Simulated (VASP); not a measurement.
Crystal: Co.

```
CELL_PARAMETERS angstrom
0.00000 2.46343 2.46343
2.46343 0.00000 2.46343
2.46343 2.46343 0.00000
ATOMIC_POSITIONS crystal
Co 0.12500 0.12500 0.12500
Co 0.87500 0.87500 0.87500
```

This isn't the form of Co at room conditions, which is hcp.

```yaml
Program: VASP 6.6.1
Task: relaxation of cell and atoms
Functional: revPBE
Potentials_or_basis: VASP PAW PBE potentials, release 64 (Co)
Cutoff: 600 eV
k_mesh: 11 × 11 × 11
Occupations: fermi-dirac, width 0.05 eV
Spin: collinear spin, ferromagnetic start
Starting_moments: "[1.7, 1.7] μB"
```

At the start: pressure 4.9 GPa; volume 14.95 Å³/atom.

Task: How do energy, volume and symmetry change on relaxing?

Result: Over 5 steps the energy falls by 84.1 meV/atom and the volume is 16.70 Å³/atom (+11.7 %); space group Fd-3m (No. 227, to 0.1 Å) before and after; moment 3.47 μB per cell.

Step by step:
```csv
step,energy change (eV),largest force (eV/Å),pressure (GPa),volume (Å³)
1,0.0000,0.0000,4.88,29.90
2,-0.1484,0.0000,4.46,31.91
3,0.0017,0.0000,-9.39,38.49
4,-0.1675,0.0000,-0.83,33.69
5,-0.1682,0.0000,0.02,33.39
```

Final structure:
```cif
data_structure
_symmetry_space_group_name_H-M 'P 1'
_symmetry_Int_Tables_number 1
_cell_length_a 3.6145
_cell_length_b 3.6145
_cell_length_c 3.6145
_cell_angle_alpha 60.000
_cell_angle_beta 60.000
_cell_angle_gamma 60.000
_cell_volume 33.39
loop_
_atom_site_label
_atom_site_type_symbol
_atom_site_fract_x
_atom_site_fract_y
_atom_site_fract_z
_atom_site_occupancy
Co1 Co 0.12500 0.12500 0.12500 1
Co2 Co 0.87500 0.87500 0.87500 1
```

Caveat: the PAW data sets were made with another functional, which shifts forces and pressure a little.

The revPBE cell relaxation behind this (2 atoms in its input) took 2.2 min (wall time) on one MPI rank of Intel Xeon 8481C. The command was `mpirun -np 1 vasp_std > vasp.out`. The host was shared with other jobs.
